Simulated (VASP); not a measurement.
The system is MgSe.

```
CELL_PARAMETERS angstrom
3.42987 0.00000 0.00000
0.00000 3.42987 0.00000
0.00000 0.00000 3.42987
ATOMIC_POSITIONS crystal
Mg 0.00000 0.00000 0.00000
Se 0.50000 0.50000 0.50000
```

Base run:

```yaml
Program: VASP 6.6.1
Functional: PBE
Potentials_or_basis: VASP PAW PBE potentials, release 64 (Mg, Se)
Cutoff: 600 eV
k_mesh: 6 × 6 × 6
Occupations: fermi-dirac, width 0.02 eV
Spin: no spin polarisation
```

Its results: band gap on the k mesh zero (bands 4 and 5 overlap by 0.70 eV); pressure 1.1 GPa.

**Question.** The run is repeated on the same cell with these changes: functional from PBE to r2SCAN; cutoff from 600 eV to 660 eV. What comes out?

**Answer.** Band gap on the k mesh zero (bands 4 and 5 overlap by 0.23 eV); pressure -0.3 GPa.

Caveats: semilocal functionals underestimate gaps, so a narrow gap can read as zero; the PAW data sets were made with another functional, which shifts forces and pressure a little (at least some runs).

Wall time of the runs with 2 atoms in the input: PBE single point, 5.5 s; r2SCAN single point, 26 s. They ran on one MPI rank of Intel Xeon 6975P-C (Granite Rapids). Launch command: `mpirun -np 1 vasp_std > vasp.out`. Each time covers all that its run computed. The hosts were shared, so the times are rough.
